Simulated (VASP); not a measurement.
# GaP (R3m) in VASP: single point with r2SCAN

Aim: the single point of GaP with r2SCAN.

Everything below comes from runs of VASP 6.6.1. Logs are shortened: lines on timing, memory, paths and dates and some standing lists are left out, and cuts for length are marked.

## Step 1: The cell of the first run

Symmetry: R3m, No. 160, trigonal system. The conventional cell has a = 4.008 Å, b = 4.008 Å, c = 9.296 Å, α = 90.00°, β = 90.00°, γ = 120.00°. Within 3.1 Å of Ga (site symmetry 3m) lie 4 P at 2.36 to 2.43 Å. P (site symmetry 3m) has 4 Ga at 2.36 to 2.43 Å within 3.1 Å.

## Step 2: Single point, r2SCAN, non-collinear spin, zero start, spin-orbit coupling (epitaxial 111 strain +4.0%)

Input file POSCAR:

```
GaP
1.0
   -0.1005221630      2.7338930959      2.7338930959
    2.7338930959     -0.1005221630      2.7338930959
    2.7338930959      2.7338930959     -0.1005221630
Ga P
1 1
Direct
   -0.0021576819     -0.0021576819     -0.0021576819
    0.2521576819      0.2521576819      0.2521576819
```

Input file INCAR.step1:

```
PREC = Accurate ; ENCUT = 520
ISMEAR = -1 ; SIGMA = 0.02
LREAL = F ; LASPH = T
NELM = 150 ; LNONCOLLINEAR = T
MAGMOM = 0 0 0 0 0 0 ; LSORBIT = T
GGA_COMPAT = F ; NBANDS = 30
GGA = PE ; ALGO = Normal
EDIFF = 1E-4 ; LWAVE = T
LCHARG = F
```

Input file INCAR.step2:

```
PREC = Accurate ; ENCUT = 520
EDIFF = 1E-6 ; ISMEAR = -1
SIGMA = 0.02 ; LREAL = F
LASPH = T ; NELM = 150
ALGO = Normal ; ISIF = 2
LWAVE = F ; LCHARG = T
LNONCOLLINEAR = T ; MAGMOM = 0 0 0 0 0 0
LORBIT = 11 ; LSORBIT = T
GGA_COMPAT = F ; LORBMOM = T
METAGGA = R2SCAN ; LMIXTAU = T
LVHAR = T ; NBANDS = 30
ISTART = 1
```

Input file KPOINTS:

```
regular mesh
0
Gamma
  8 8 8
```

Potentials or basis: VASP PAW PBE potentials, release 64 (Ga_d, P).

Command:

```sh
cat potpaw_PBE.64/Ga_d/POTCAR potpaw_PBE.64/P/POTCAR > POTCAR
cp INCAR.step1 INCAR
mpirun -np 1 vasp_ncl > vasp.out
cp INCAR.step2 INCAR
mpirun -np 1 vasp_ncl > vasp.out
```

OUTCAR:

```text
PREC = Accurate
   ENCUT = 520
   EDIFF = 1E-6
   ISMEAR = -1
   LREAL = F
   LASPH = T
   NELM = 150
   ISIF = 2
   LNONCOLLINEAR = T
   LORBIT = 11
   LSORBIT = T
   METAGGA = R2SCAN
   ISTART = 1

 ion  position               nearest neighbor table
   1  0.998  0.998  0.998-   2 2.36   2 2.43   2 2.43   2 2.43
   2  0.252  0.252  0.252-   1 2.36   1 2.43   1 2.43   1 2.43

  LATTYP: Found a trigonal (rhomboedric) cell.
 ALAT       =     3.8676152374
 COS(alpha) =     0.4629182077

  Lattice vectors:

 A1 = (  -0.1005221630,   2.7338930959,   2.7338930959)
 A2 = (   2.7338930959,  -0.1005221630,   2.7338930959)
 A3 = (   2.7338930959,   2.7338930959,  -0.1005221630)

Analysis of symmetry for initial positions (statically):
=====================================================================
 Subroutine PRICEL returns:
 Original cell was already a primitive cell.

 Routine SETGRP: Setting up the symmetry group for a
 trigonal (rhombohedral) supercell.

 Subroutine GETGRP returns: Found  6 space group operations
 (whereof  6 operations were pure point group operations)
 out of a pool of 12 trial point group operations.

The static configuration has the point symmetry C_3v.

Analysis of symmetry for dynamics (positions and initial velocities):
=====================================================================
 Subroutine PRICEL returns:
 Original cell was already a primitive cell.

 Routine SETGRP: Setting up the symmetry group for a
 trigonal (rhombohedral) supercell.

 Subroutine GETGRP returns: Found  6 space group operations
 (whereof  6 operations were pure point group operations)
 out of a pool of 12 trial point group operations.

The dynamic configuration has the point symmetry C_3v.

Analysis of structural, dynamic, and magnetic symmetry:
=====================================================================
 Subroutine PRICEL returns:
 Original cell was already a primitive cell.

 Routine SETGRP: Setting up the symmetry group for a
 trigonal (rhombohedral) supercell.

 Subroutine GETGRP returns: Found  6 space group operations
 (whereof  6 operations were pure point group operations)
 out of a pool of 12 trial point group operations.

The overall configuration has the point symmetry C_3v.

 Subroutine INISYM returns: Found  6 space group operations
 (whereof  6 operations are pure point group operations),
 and found     1 'primitive' translations

----------------------------------------------------------------------------------------

                                     Primitive cell

  volume of cell :      43.1201

  direct lattice vectors                    reciprocal lattice vectors
    -0.100522163  2.733893096  2.733893096    -0.173099415  0.179707040  0.179707040
     2.733893096 -0.100522163  2.733893096     0.179707040 -0.173099415  0.179707040
     2.733893096  2.733893096 -0.100522163     0.179707040  0.179707040 -0.173099415

  length of vectors
     3.867615237  3.867615237  3.867615237     0.307494143  0.307494143  0.307494143

  position of ions in fractional coordinates (direct lattice)
     0.997842318  0.997842318  0.997842318
     0.252157682  0.252157682  0.252157682

  ion indices of the primitive-cell ions
   primitive index   ion index
                 1           1
                 2           2

----------------------------------------------------------------------------------------

 KPOINTS: regular mesh

Automatic generation of k-mesh.
 Grid dimensions read from file:
 generate k-points for:    8    8    8

 Generating k-lattice:

[... 95 lines left out ...]
 NGX is ok and might be reduce to    30
   NGX = 15   NGY = 15   NGZ = 15

 number of electron      18.0000002 magnetization       0.0000000     -0.0000000      0.0000000

 number of electron      18.0000002 magnetization      -0.0000000     -0.0000000     -0.0000000

 number of electron      18.0000002 magnetization      -0.0000000      0.0000000     -0.0000000

 Free energy of the ion-electron system (eV)
  ---------------------------------------------------
  ext. energy  EPLUGINS =         0.00000000
  ---------------------------------------------------
  free energy    TOTEN  =       -21.39143412 eV

  energy without entropy =      -21.39143412  energy(sigma->0) =      -21.39143412

 E-fermi :   4.4511     XC(G=0): -10.2452

 val. band max:        4.0396690071   @ k =   0.0000   0.0000   0.0000
 cond. band min:       5.1384855064   @ k =   0.5000   0.5000   0.5000
 fundamental gap:      1.0988164993
 Fermi energy:         4.4510504842

 k-point     1 :       0.0000    0.0000    0.0000
  band No.  band energies     occupation
      1     -11.3103      1.00000
      2     -11.3103      1.00000
      3     -11.3069      1.00000
      4     -11.3069      1.00000
      5     -10.8839      1.00000
      6     -10.8839      1.00000
[... 781 lines left out ...]
     29      15.8014      0.00000
     30      15.8075      0.00000

 [... further k-points ...]

------------------------ aborting loop because EDIFF is reached ----------------------------------------

  FORCE on cell =-STRESS in cart. coord.  units (eV):
  Direction    XX          YY          ZZ          XY          YZ          ZX
  --------------------------------------------------------------------------------------
  -------------------------------------------------------------------------------------
  Total       -1.2834979     -1.2834979     -1.2834979      0.6309718      0.6309718      0.6309718
  in kB      -47.6898344    -47.6898344    -47.6898344     23.4444800     23.4444800     23.4444800
  external PRESSURE =     -47.6898344 kB  Pullay stress =       0.0000000 kB

 VOLUME and BASIS-vectors are now :
 -----------------------------------------------------------------------------
  energy-cutoff  :      520.00
  volume of cell :       43.12
      direct lattice vectors                 reciprocal lattice vectors
    -0.100522163  2.733893096  2.733893096    -0.173099415  0.179707040  0.179707040
     2.733893096 -0.100522163  2.733893096     0.179707040 -0.173099415  0.179707040
     2.733893096  2.733893096 -0.100522163     0.179707040  0.179707040 -0.173099415

 POSITION                                       TOTAL-FORCE (eV/Angst)
 -----------------------------------------------------------------------------------
      5.35568      5.35568      5.35568         0.002490      0.002490      0.002490
      1.35340      1.35340      1.35340        -0.002490     -0.002490     -0.002490
 -----------------------------------------------------------------------------------
    total drift:                                0.003497      0.003497      0.003497

  FREE ENERGIE OF THE ION-ELECTRON SYSTEM (eV)
  ---------------------------------------------------
  free  energy   TOTEN  =       -21.3914341218 eV

  energy  without entropy=      -21.3914341218  energy(sigma->0) =      -21.39143412

 orbital moment (x)

 # of ion     p       d       tot
 ----------------------------------------
  1        -0.000  -0.000  -0.000
  2        -0.000   0.000  -0.000
 ----------------------------------------
           -0.000  -0.000  -0.000

 orbital moment (y)

 # of ion     p       d       tot
 ----------------------------------------
  1         0.000   0.000   0.000
  2         0.000   0.000   0.000
 ----------------------------------------
            0.000   0.000   0.000

 orbital moment (z)

 # of ion     p       d       tot
 ----------------------------------------
  1        -0.000   0.000  -0.000
  2         0.000   0.000   0.000
 ----------------------------------------
           -0.000   0.000  -0.000

 Spin-Orbit-Coupling matrix elements

 Ion:    1  E_soc:     -0.0108413
 l=   1
     0.0000000    -0.0009912    -0.0009912
    -0.0009912     0.0000000    -0.0009912
    -0.0009912    -0.0009912     0.0000000
 l=   2
     0.0000000    -0.0001658     0.0000000    -0.0001658    -0.0006499
    -0.0001658     0.0000000    -0.0004874    -0.0001658    -0.0001625
     0.0000000    -0.0004874     0.0000000    -0.0004874     0.0000000
    -0.0001658    -0.0001658    -0.0004874     0.0000000    -0.0001625
    -0.0006499    -0.0001625     0.0000000    -0.0001625     0.0000000
 l=   3
     0.0000000     0.0000000     0.0000000     0.0000000     0.0000000     0.0000000     0.0000000
     0.0000000     0.0000000     0.0000000     0.0000000     0.0000000     0.0000000     0.0000000
     0.0000000     0.0000000     0.0000000     0.0000000     0.0000000     0.0000000     0.0000000
     0.0000000     0.0000000     0.0000000     0.0000000     0.0000000     0.0000000     0.0000000
     0.0000000     0.0000000     0.0000000     0.0000000     0.0000000     0.0000000     0.0000000
     0.0000000     0.0000000     0.0000000     0.0000000     0.0000000     0.0000000     0.0000000
     0.0000000     0.0000000     0.0000000     0.0000000     0.0000000     0.0000000     0.0000000

 Ion:    2  E_soc:     -0.0008449
 l=   1
     0.0000000    -0.0001408    -0.0001408
    -0.0001408     0.0000000    -0.0001408
    -0.0001408    -0.0001408     0.0000000
 l=   2
     0.0000000     0.0000000     0.0000000     0.0000000     0.0000000
     0.0000000     0.0000000     0.0000000     0.0000000     0.0000000
     0.0000000     0.0000000     0.0000000     0.0000000     0.0000000
     0.0000000     0.0000000     0.0000000     0.0000000     0.0000000
     0.0000000     0.0000000     0.0000000     0.0000000     0.0000000
 l=   3
     0.0000000     0.0000000     0.0000000     0.0000000     0.0000000     0.0000000     0.0000000
     0.0000000     0.0000000     0.0000000     0.0000000     0.0000000     0.0000000     0.0000000
     0.0000000     0.0000000     0.0000000     0.0000000     0.0000000     0.0000000     0.0000000
     0.0000000     0.0000000     0.0000000     0.0000000     0.0000000     0.0000000     0.0000000
     0.0000000     0.0000000     0.0000000     0.0000000     0.0000000     0.0000000     0.0000000
     0.0000000     0.0000000     0.0000000     0.0000000     0.0000000     0.0000000     0.0000000
     0.0000000     0.0000000     0.0000000     0.0000000     0.0000000     0.0000000     0.0000000

 total charge

# of ion       s       p       d       tot
------------------------------------------
    1        0.827   0.780  10.005  11.611
    2        1.013   1.500   0.000   2.513
--------------------------------------------------
tot          1.840   2.280  10.005  14.125

 magnetization (x)

# of ion       s       p       d       tot
------------------------------------------
    1        0.000   0.000  -0.000   0.000
    2        0.000  -0.000   0.000  -0.000
--------------------------------------------------
tot          0.000  -0.000  -0.000  -0.000

 magnetization (y)

# of ion       s       p       d       tot
------------------------------------------
    1        0.000  -0.000   0.000  -0.000
    2       -0.000   0.000   0.000  -0.000
--------------------------------------------------
tot         -0.000  -0.000   0.000  -0.000

 magnetization (z)

# of ion       s       p       d       tot
------------------------------------------
    1        0.000   0.000  -0.000   0.000
    2        0.000   0.000   0.000   0.000
--------------------------------------------------
tot          0.000   0.000  -0.000   0.000
```

Run time: 21 min. Hardware: 1 thread of AMD EPYC 9R45 (Zen 5), shared host; peak memory 0.43 GiB.

What came out:

```
Free energy                                           : -21.3914 eV
Pressure                                              : -4.8 GPa
Largest force                                         : 0.004 eV/Å
Net moment                                            : 0.00 μB per cell
Valence electrons inside the program's atomic spheres : Ga 11.61; P 2.51
```

Forces on the atoms (eV/Å):
```
Ga   0.002  0.002  0.002
P   -0.002 -0.002 -0.002
```

Stress tensor (GPa, compression positive):
```
-4.77  2.34  2.34
 2.34 -4.77  2.34
 2.34  2.34 -4.77
```

Moments on the atoms (μB; x, y, z):
```
Ga  0.00 0.00 0.00
P   0.00 0.00 0.00
```

Caveat: the cell differs from its parent crystal (epitaxial 111 strain +4.0%); the cell stands under tension; the PAW data sets were made with another functional, which shifts forces and pressure a little.
